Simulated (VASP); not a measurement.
# MnSbSe2S (C2/m) in VASP: single point with r2SCAN

Aim: the single point of MnSbSe2S with r2SCAN.

All numbers are computed with VASP 6.6.1; they aren't measurements. Logs are shortened: lines on timing, memory, paths and dates and some standing lists are left out, and cuts for length are marked.

**1. The cell of the first run**

Symmetry: C2/m, No. 12, monoclinic system. The conventional cell has a = 12.633 Å, b = 3.828 Å, c = 9.585 Å, α = 90.00°, β = 91.27°, γ = 90.00°. Within 3.9 Å of S (site symmetry m) lie 2 Mn at 2.69 Å and 5 Se at 3.53 to 3.84 Å and 3 Sb at 3.61 to 3.84 Å and 5 S at 3.72 to 3.83 Å. Sb (site symmetry m) has 5 Se at 2.47 to 2.99 Å within 3.3 Å. Se (site symmetry m) has 2 Mn at 2.52 to 2.63 Å and 2 Sb at 2.59 Å within 3.3 Å. Within 3.3 Å of Se (site symmetry m) lie 3 Sb at 2.47 to 2.99 Å and 2 Mn at 2.64 Å. Within 3.3 Å of Mn (site symmetry 2/m) lie 6 Se at 2.52 to 2.64 Å. Mn (site symmetry 2/m) has 2 Se at 2.63 Å and 4 S at 2.69 Å within 3.5 Å.

**2. Single point, r2SCAN**

POSCAR

```
MnSbSe2S
1.0
    0.0000000000      3.8280780000      0.0000000000
    6.3165800000     -1.9140390000      0.0000000000
    0.2124370000      0.0000000000     -9.5823070000
S Sb Se Mn
2 2 4 2
Direct
    0.3633600000      0.7267200000      0.9229000000
    0.6366400000      0.2732800000      0.0771000000
    0.2938500000      0.5877000000      0.3152400000
    0.7061500000      0.4123000000      0.6847600000
    0.0744200000      0.1488400000      0.7419900000
    0.9255800000      0.8511600000      0.2580100000
    0.3611000000      0.7222000000      0.5547700000
    0.6389000000      0.2778000000      0.4452300000
    0.0000000000      0.0000000000      0.5000000000
    0.0000000000      0.0000000000      0.0000000000
```

INCAR.step1

```
ALGO = Normal
EDIFF = 1E-5
ENCUT = 550
GGA = PE
GGA_COMPAT = F
ISMEAR = -1
ISYM = -1
KPAR = 1
LASPH = T
LCHARG = F
LREAL = F
LWAVE = T
NBANDS = 47
NELM = 120
PREC = Accurate
SIGMA = 0.1
```

INCAR.step2

```
ALGO = Normal
EDIFF = 1E-6
ENCUT = 550
GGA_COMPAT = F
ISIF = 2
ISMEAR = -1
ISTART = 1
ISYM = -1
KPAR = 1
LASPH = T
LCHARG = F
LMIXTAU = T
LREAL = F
LWAVE = F
METAGGA = R2SCAN
NBANDS = 47
NELM = 120
PREC = Accurate
SIGMA = 0.1
```

KPOINTS

```
explicit points
25
Reciprocal
  0.10000000   0.10000000   0.25000000 2
  0.10000000   0.10000000   0.75000000 2
  0.10000000   0.30000000   0.25000000 2
  0.10000000   0.30000000   0.75000000 2
  0.10000000   0.50000000   0.25000000 2
  0.10000000   0.50000000   0.75000000 2
  0.10000000   0.70000000   0.25000000 2
  0.10000000   0.70000000   0.75000000 2
  0.10000000   0.90000000   0.25000000 2
  0.10000000   0.90000000   0.75000000 2
  0.30000000   0.10000000   0.25000000 2
  0.30000000   0.10000000   0.75000000 2
  0.30000000   0.30000000   0.25000000 2
  0.30000000   0.30000000   0.75000000 2
  0.30000000   0.50000000   0.25000000 2
  0.30000000   0.50000000   0.75000000 2
  0.30000000   0.70000000   0.25000000 2
  0.30000000   0.70000000   0.75000000 2
  0.30000000   0.90000000   0.25000000 2
  0.30000000   0.90000000   0.75000000 2
  0.50000000   0.10000000   0.25000000 2
  0.50000000   0.10000000   0.75000000 2
  0.50000000   0.30000000   0.25000000 2
  0.50000000   0.30000000   0.75000000 2
  0.50000000   0.50000000   0.25000000 2
```

Potentials or basis: VASP PAW PBE potentials, release 64 (S, Sb, Se, Mn_pv).

The run is started by

```bash
cat potpaw_PBE.64/S/POTCAR potpaw_PBE.64/Sb/POTCAR potpaw_PBE.64/Se/POTCAR potpaw_PBE.64/Mn_pv/POTCAR > POTCAR
cp INCAR.step1 INCAR
mpirun -np 4 vasp_std > vasp.out
cp INCAR.step2 INCAR
mpirun -np 4 vasp_std > vasp.out
```

OUTCAR:

```text
EDIFF = 1E-6
   ENCUT = 550
   ISIF = 2
   ISMEAR = -1
   ISTART = 1
   ISYM = -1
   LASPH = T
   LREAL = F
   METAGGA = R2SCAN
   NELM = 120
   PREC = Accurate

 ion  position               nearest neighbor table
   1  0.363  0.727  0.923-  10 2.69  10 2.69
   2  0.637  0.273  0.077-  10 2.69  10 2.69
   3  0.294  0.588  0.315-   7 2.47   6 2.59   6 2.59   8 2.99   8 2.99
   4  0.706  0.412  0.685-   8 2.47   5 2.59   5 2.59   7 2.99   7 2.99
   5  0.074  0.149  0.742-   9 2.52   4 2.59   4 2.59  10 2.63
   6  0.926  0.851  0.258-   9 2.52   3 2.59   3 2.59  10 2.63
   7  0.361  0.722  0.555-   3 2.47   9 2.64   9 2.64   4 2.99   4 2.99
   8  0.639  0.278  0.445-   4 2.47   9 2.64   9 2.64   3 2.99   3 2.99
   9  0.000  0.000  0.500-   5 2.52   6 2.52   8 2.64   7 2.64   8 2.64   7 2.64
  10  0.000  0.000  0.000-   5 2.63   6 2.63   2 2.69   2 2.69   1 2.69   1 2.69

IMPORTANT INFORMATION: All symmetrisations will be switched off!
NOSYMM: (Re-)initialisation of all symmetry stuff for point group C_1.

----------------------------------------------------------------------------------------

                                     Primitive cell

  volume of cell :     231.7036

  direct lattice vectors                    reciprocal lattice vectors
     0.000000000  3.828078000  0.000000000     0.079156759  0.261227697  0.001754883
     6.316580000 -1.914039000  0.000000000     0.158313518  0.000000000  0.003509765
     0.212437000  0.000000000 -9.582307000     0.000000000  0.000000000 -0.104359002

  length of vectors
     3.828078000  6.600206678  9.584661544     0.272962968  0.158352418  0.104359002

  position of ions in fractional coordinates (direct lattice)
     0.363360000  0.726720000  0.922900000
     0.636640000  0.273280000  0.077100000
     0.293850000  0.587700000  0.315240000
     0.706150000  0.412300000  0.684760000
     0.074420000  0.148840000  0.741990000
     0.925580000  0.851160000  0.258010000
     0.361100000  0.722200000  0.554770000
     0.638900000  0.277800000  0.445230000
     1.000000000  1.000000000  0.500000000
     0.000000000  0.000000000  0.000000000

  ion indices of the primitive-cell ions
   primitive index   ion index
                 1           1
                 2           2
                 3           3
                 4           4
                 5           5
                 6           6
                 7           7
                 8           8
                 9           9
                10          10

----------------------------------------------------------------------------------------

 KPOINTS: explicit points

Read explicit list of k-points.

 Found     25 k-points:

 Following reciprocal coordinates:
            Coordinates               Weight
  0.100000  0.100000  0.250000      0.040000
  0.100000  0.100000  0.750000      0.040000
  0.100000  0.300000  0.250000      0.040000
  0.100000  0.300000  0.750000      0.040000
  0.100000  0.500000  0.250000      0.040000
  0.100000  0.500000  0.750000      0.040000
[... 16 lines left out ...]
  0.500000  0.300000  0.250000      0.040000
  0.500000  0.300000  0.750000      0.040000
   k-points           NKPTS =     25   k-points in BZ     NKDIM =     25   number of bands    NBANDS=     48
   number of dos      NEDOS =    301   number of ions     NIONS =     10
   total plane-waves  NPLWV = 120000
   dimension x,y,z NGX =    30 NGY =   50 NGZ =   80
   dimension x,y,z NGXF=    60 NGYF=  100 NGZF=  160
   ions per type =               2   2   4   2
   NGX,Y,Z   is equivalent  to a cutoff of  13.03, 12.59, 13.88 a.u.
   NGXF,Y,Z  is equivalent  to a cutoff of  26.06, 25.19, 27.75 a.u.
 SYSTEM =  unknown system
   PREC   = accura    normal or accurate (medium, high low for compatibility)
   ISTART =      1    job   : 0-new  1-cont  2-samecut
   ICHARG =      0    charge: 1-file 2-atom 10-const
   ISPIN  =      1    spin polarized calculation?
   LNONCOLLINEAR =      F non collinear calculations
   LSORBIT =      F    spin-orbit coupling
   LASPH  =      T    aspherical Exc in radial PAW
   ENCUT  =  550.0 eV  40.42 Ry    6.36 a.u.   7.32 12.62 18.33*2*pi/ulx,y,z
   NELM   =    120;   NELMIN=  2; NELMDL=  0     # of ELM steps
   EDIFF  = 0.1E-05   stopping-criterion for ELM
   LREAL  =      F    real-space projection
   EDIFFG = 0.1E-04   stopping-criterion for IOM
   NSW    =      0    number of steps for IOM
   IBRION =     -1    ionic relax: 0-MD 1-quasi-New 2-CG
   NFREE  =      0    steps in history (QN), initial steepest desc. (CG)
   ISIF   =      2    stress and relaxation
   ISYM   =     -1    0-nonsym 1-usesym 2-fastsym
   POTIM  = 0.5000    time-step for ionic-motion
   TEBEG  =    0.0;   TEEND  =   0.0 temperature during run
   PSTRESS=    0.0 pullay stress
   NELECT =      72.0000    total number of electrons
   NUPDOWN=      -1.0000    fix difference up-down
   EMIN   =  10.00;   EMAX   =-10.00  energy-range for DOS
   EFERMI =   0.00;   METHOD = LEGACY
   ISMEAR =    -1;   SIGMA  =   0.10  broadening in eV -4-tet -1-fermi 0-gaus
   EFERMI_NEDOS =   21; number of points for ismear=-14 and -15
   IALGO  =     38    algorithm
   IMIX   =      4    mixing-type and parameters
     AMIX     =   0.40;   BMIX     =  1.00
     AMIX_MAG =   1.60;   BMIX_MAG =  1.00
  volume/ion in A,a.u.               =      23.17       156.36
  Fermi-wavevector in a.u.,A,eV,Ry     =   1.108855  2.095432 16.729168  1.229559
  Thomas-Fermi vector in A             =   2.245387
   LORBIT       =      0    0 simple, 1 ext, 2 COOP (PROOUT), +10 PAW based schemes
   METAGGA = R2SCAN    functional components
   LHFCALC =     F    Hartree Fock is set to
   AEXX    =    0.0000 exact exchange contribution
   IVDW    =     0    specifies the selected vdW correction
   LEPSILON=     F    determine dielectric tensor
   LRPA    =     F    only Hartree local field effects (RPA)
 non-spin polarized calculation
  energy-cutoff  :      550.00
  volume of cell :      231.70
 maximum number of plane-waves:      6814
 NGX is ok and might be reduce to    30
   NGX = 15   NGY = 25   NGZ = 37

 number of electron      72.0000009 magnetization

 Free energy of the ion-electron system (eV)
  ---------------------------------------------------
  ext. energy  EPLUGINS =         0.00000000
  ---------------------------------------------------
  free energy    TOTEN  =      -151.54605484 eV

  energy without entropy =     -151.06454446  energy(sigma->0) =     -151.30529965

 E-fermi :   4.6800     XC(G=0): -10.2102

 val. band max:        4.6754606727   @ k =   0.3000   0.5000   0.2500
 cond. band min:       4.6982556855   @ k =   0.5000   0.1000   0.7500
 fundamental gap:      0.0227950128
 Fermi energy:         4.6800335684

 k-point     1 :       0.1000    0.1000    0.2500
  band No.  band energies     occupation
      1     -45.0559      2.00000
      2     -45.0326      2.00000
      3     -44.9021      2.00000
      4     -44.5269      2.00000
      5     -44.5216      2.00000
      6     -44.5204      2.00000
[... 40 lines left out ...]
     47       8.2544      0.00000
     48       8.9903      0.00000

 k-point     2 :       0.1000    0.1000    0.7500
  band No.  band energies     occupation
      1     -45.0559      2.00000
      2     -45.0326      2.00000
      3     -44.9021      2.00000
      4     -44.5269      2.00000
      5     -44.5216      2.00000
      6     -44.5204      2.00000
[... 40 lines left out ...]
     47       8.2198      0.00000
     48       8.9180      0.00000

 k-point     3 :       0.1000    0.3000    0.2500
  band No.  band energies     occupation
      1     -45.0559      2.00000
      2     -45.0326      2.00000
      3     -44.9021      2.00000
      4     -44.5269      2.00000
      5     -44.5216      2.00000
      6     -44.5204      2.00000
[... 40 lines left out ...]
     47       8.1137      0.00000
     48       8.5588      0.00000

 k-point     4 :       0.1000    0.3000    0.7500
  band No.  band energies     occupation
      1     -45.0559      2.00000
      2     -45.0326      2.00000
      3     -44.9021      2.00000
      4     -44.5269      2.00000
      5     -44.5216      2.00000
      6     -44.5204      2.00000
[... 958 lines left out ...]
     47       8.5792      0.00000
     48       8.8044      0.00000

 k-point    23 :       0.5000    0.3000    0.2500
  band No.  band energies     occupation
      1     -45.0581      2.00000
      2     -45.0323      2.00000
      3     -44.9019      2.00000
      4     -44.5265      2.00000
      5     -44.5246      2.00000
      6     -44.5202      2.00000
[... 40 lines left out ...]
     47       8.4879      0.00000
     48       8.8516      0.00000

 k-point    24 :       0.5000    0.3000    0.7500
  band No.  band energies     occupation
      1     -45.0581      2.00000
      2     -45.0323      2.00000
      3     -44.9019      2.00000
      4     -44.5265      2.00000
      5     -44.5246      2.00000
      6     -44.5202      2.00000
[... 40 lines left out ...]
     47       8.4326      0.00000
     48       8.8588      0.00000

 [... further k-points ...]

------------------------ aborting loop because EDIFF is reached ----------------------------------------

  FORCE on cell =-STRESS in cart. coord.  units (eV):
  Direction    XX          YY          ZZ          XY          YZ          ZX
  --------------------------------------------------------------------------------------
  -------------------------------------------------------------------------------------
  Total       -4.6942625     -6.8874989     -0.5566328     -0.0011862      0.0003978      2.2923161
  in kB      -32.4597444    -47.6254693     -3.8489880     -0.0082026      0.0027504     15.8508382
  external PRESSURE =     -27.9780672 kB  Pullay stress =       0.0000000 kB

 VOLUME and BASIS-vectors are now :
 -----------------------------------------------------------------------------
  energy-cutoff  :      550.00
  volume of cell :      231.70
      direct lattice vectors                 reciprocal lattice vectors
     0.000000000  3.828078000  0.000000000     0.079156759  0.261227697  0.001754883
     6.316580000 -1.914039000  0.000000000     0.158313518  0.000000000  0.003509765
     0.212437000  0.000000000 -9.582307000     0.000000000  0.000000000 -0.104359002

 POSITION                                       TOTAL-FORCE (eV/Angst)
 -----------------------------------------------------------------------------------
      4.78644      0.00000     -8.84351         2.202300      0.000166     -1.072195
      1.74257      1.91404     -0.73880        -2.202319     -0.000165      1.072206
      3.77922      0.00000     -3.02073        -1.784714      0.000185      2.297939
      2.74979      1.91404     -6.56158         1.784824     -0.000185     -2.297934
      1.09779      0.00000     -7.10998        -1.970006      0.000213     -0.680494
      5.43123      1.91404     -2.47233         1.969988     -0.000213      0.680486
      4.67969      0.00000     -5.31598         2.040473      0.000024     -1.221589
      1.84933      1.91404     -4.26633        -2.040675     -0.000023      1.221569
      0.10622      0.00000     -4.79115         0.000115     -0.000001      0.000017
      0.00000      0.00000      0.00000         0.000012     -0.000000     -0.000006
 -----------------------------------------------------------------------------------
    total drift:                               -0.000004     -0.000001     -0.000001

  FREE ENERGIE OF THE ION-ELECTRON SYSTEM (eV)
  ---------------------------------------------------
  free  energy   TOTEN  =      -151.5460548381 eV

  energy  without entropy=     -151.0645444650  energy(sigma->0) =     -151.30529965
```

Wall time 12 min (4 MPI ranks of Intel Xeon Platinum 8259CL at 2.50GHz (Skylake/Cascade Lake), shared host); peak memory 0.29 GiB.

What came out:

```
Free energy            : -151.5461 eV
Pressure               : -2.8 GPa
Largest force          : 2.910 eV/Å
Band gap on the k mesh : zero (bands 36 and 37 overlap by 0.02 eV)
```

Forces on the atoms (eV/Å):
```
S    2.202  0.000 -1.072
S   -2.202  0.000  1.072
Sb  -1.785  0.000  2.298
Sb   1.785  0.000 -2.298
Se  -1.970  0.000 -0.680
Se   1.970  0.000  0.680
Se   2.040  0.000 -1.222
Se  -2.041  0.000  1.222
Mn   0.000  0.000  0.000
Mn   0.000  0.000  0.000
```

Caveat: the PAW data sets were made with another functional, which shifts forces and pressure a little; spin-orbit coupling is left out, which moves the levels of the heavy elements; the run has no spin polarisation; semilocal functionals often make such compounds metallic where correlation or magnetic order opens a gap, which also shifts bond lengths. Spin polarisation is off, so any magnetic state and its effect on volume and gap are missing.

The gap in the log of VASP goes by the Fermi energy; the results here count the filled bands.